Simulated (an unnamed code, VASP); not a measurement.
One calculation of TiO, two programs

The input INCAR:

```
SYSTEM = TiO
  PREC = Accurate
  ENCUT = 600
  EDIFF = 1E-7
  ISMEAR = -1
  SIGMA = 0.05
  LREAL = .FALSE.
  LASPH = .TRUE.
  NELM = 80
  ALGO = Normal
  ISIF = 3
  LWAVE = .FALSE.
  LCHARG = .FALSE.
  GGA = PS
  IBRION = 2
  NSW = 60
  EDIFFG = -0.01
```

KPOINTS

```
regular mesh
0
G
  6 6 9
  0 0 0
```

The input POSCAR:

```
TiO
1.0
    4.9890877720      0.0000000000      0.0000000000
   -2.4945438860      4.3206767523      0.0000000000
    0.0000000000      0.0000000000      2.8733134400
Ti O
3 3
Direct
    0.0000000000      0.0000000000      0.0000000000
    0.3333333333      0.6666666667      0.5000000000
    0.6666666667      0.3333333333      0.5000000000
    0.0000000000      0.3944407600      0.0000000000
    0.3944407600      0.0000000000      0.0000000000
    0.6055592400      0.6055592400      0.0000000000
```

Contents of input.yaml:

```yaml
crystal:
  lattice:
    - [4.989087772, 0.0, 0.0]
    - [-2.494543886, 4.3206767523, 0.0]
    - [0.0, 0.0, 2.87331344]
  atoms:
    - { symbol: Ti, position: [0.0, 0.0, 0.0] }
    - { symbol: Ti, position: [0.3333333333, 0.6666666667, 0.5] }
    - { symbol: Ti, position: [0.6666666667, 0.3333333333, 0.5] }
    - { symbol: O, position: [0.0, 0.39444076, 0.0] }
    - { symbol: O, position: [0.39444076, 0.0, 0.0] }
    - { symbol: O, position: [0.60555924, 0.60555924, 0.0] }
hamiltonian:
  xc: pbesol
  pseudopotentials: { kind: paw }
kpoints:
  mp_grid: { grid: [6, 6, 9] }
scf:
  occupations: { method: fermi_dirac, width: 0.05 }
output:
  forces: true
  stress: true
  eigenvalues: true
relax:
  f_tol: 0.01
  max_steps: 40
  cell: { stress_tol: 0.05 }
```

Alike in both runs: task relaxation of cell and atoms; functional PBEsol; k mesh 6 × 6 × 9; occupations fermi-dirac, width 0.05 eV; no spin polarisation.

|  | VASP | unnamed code |
| --- | --- | --- |
| version | VASP 6.6.1 | unnamed code |
| potentials or method | VASP PAW PBE potentials, release 64 (Ti_sv, O) | unnamed-code PAW |
| plane-wave cutoff (eV) | 600 | 420 |
| valence electrons in the cell | 54 | 54 |

The unnamed code gave:

```
gap on the k mesh at the Fermi level, each at its own relaxed structure (eV) : none
relaxed volume (Å³/atom)                                                     : 10.06
relaxed cell length with the largest relative difference (Å)                 : 4.956
```

Task: Estimate VASP's values.

Result: gap on the k mesh at the Fermi level, each at its own relaxed structure (eV): none; relaxed volume (Å³/atom): 10.08; relaxed cell length with the largest relative difference (Å): 4.960.

VASP's potentials were made for PBE, not for PBEsol. A gap of «none» marks a metal or a gap that the smearing closes.

Noted on the unnamed code's run: the plane-wave basis is chosen anew once the cell has moved, so the energies of steps on either side of that aren't comparable.

How long it took:

- unnamed code: 14 s of wall time on 2 threads of an Intel Xeon 6975P-C (Granite Rapids), started by `dft run input.yaml --threads 2 --pin off --max-ram 5632MiB --backend cpu --events-out ev --progress --plain --runs-dir out`.

Each time is that of a single run on a shared host, so it is rough. The unnamed code's time covers its whole relaxation, of 7 steps. The unnamed code was a development build. These times show the scale of the cost.
